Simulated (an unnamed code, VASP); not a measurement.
**CO2 in VASP and in the unnamed code**

```
C O
1.0
     3.51610    0.00000    0.00000
     0.00000    3.51610    0.00000
     0.00000    0.00000    4.10430
C O
2 4
Direct
  0.00000 0.00000 0.00000
  0.50000 0.50000 0.50000
  0.23000 0.23000 0.00000
  0.27000 0.73000 0.50000
  0.77000 0.77000 0.00000
  0.73000 0.27000 0.50000
```

Alike in both runs: task relaxation of cell and atoms; functional BLYP; dispersion D3(BJ); k mesh 5 × 5 × 5; no spin polarisation.

|  | VASP | unnamed code |
| --- | --- | --- |
| version | VASP 6.6.1 | unnamed code |
| potentials or method | VASP PAW PBE potentials, release 64 (C, O) | plane waves, PAW |
| plane-wave cutoff (eV) | 600 | 420 |
| occupations | gaussian, width 0.01 eV | fixed |
| valence electrons in the cell | 32 | 32 |

The unnamed code gave:

```
relaxed volume (Å³/atom)                                     : 14.72
relaxed cell length with the largest relative difference (Å) : 4.304
```

Problem. Which values does VASP return?

Solution. Relaxed volume (Å³/atom): 12.83; relaxed cell length with the largest relative difference (Å): 4.074.

VASP's potentials were made for PBE, not for BLYP. One of these differences is far larger than is usual between the two programs; its cause wasn't traced.

Noted on VASP's run: the standard files for N, O and F lose accuracy on very short bonds; the volume moved by over 15 %.
